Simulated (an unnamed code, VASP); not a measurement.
**Two plane-wave programs on Hf3TiO3**

```
CELL_PARAMETERS angstrom
6.76558 0.00000 0.00000
-3.38279 5.85916 0.00000
0.00000 0.00000 3.16118
ATOMIC_POSITIONS crystal
Hf 0.49047 0.50953 0.50000
Hf 0.49047 0.98094 0.50000
Hf 0.01906 0.50953 0.50000
Ti 0.00000 0.00000 0.50000
O 0.83607 0.16393 0.50000
O 0.83607 0.67214 0.50000
O 0.32786 0.16393 0.50000
```

Alike in both runs: functional PBE; k mesh 4 × 4 × 4; occupations gaussian, width 0.2 eV; collinear spin.

The unnamed code relaxed the structure, and its values are those at the end. VASP's run is a single point on that final structure, the one shown.

|  | VASP | unnamed code |
| --- | --- | --- |
| version | VASP 6.6.1 | unnamed code |
| potentials or method | VASP PAW PBE potentials, release 64 (Hf_pv, Ti_sv, O) | scalar-relativistic, plane waves, PAW |
| plane-wave cutoff (eV) | 600 | 420 |
| valence electrons in the cell | 60 | 108 |

```tsv
	VASP	unnamed code	unnamed code less VASP
gap on the k mesh at the Fermi level (eV)	none	none	-
pressure (GPa)	-0.5	0.2	+0.74
rms of the force components (eV/Å)	0.061	0.015	-0.0459
net moment per atom (μB)	0.00	0.00	0.000
```

A gap of «none» marks a metal or a gap that the smearing closes. The functional is the same, so the differences come from potentials, cutoffs and numerics. VASP's potentials hold 60 valence electrons a cell and the unnamed code's 108, so a difference there can come from the potentials and not from the codes. The unnamed code's warnings: seeded moment not kept.

The k mesh is coarse, so the values compare programs but aren't converged. Neither program's run includes spin-orbit coupling.

How long it took:

- unnamed code: 13 min of wall time on 1 thread of an Intel Xeon at 2.5 GHz (Skylake/Cascade Lake), started by `dft run input.yaml --threads 1 --pin off --max-ram 2560MiB --backend cpu --events-out ev --progress --plain --runs-dir out`.

Each time is that of a single run on a shared host, so it is rough. The unnamed code's time covers its whole relaxation, of 15 steps. The unnamed code was a development build. These times show the scale of the cost.
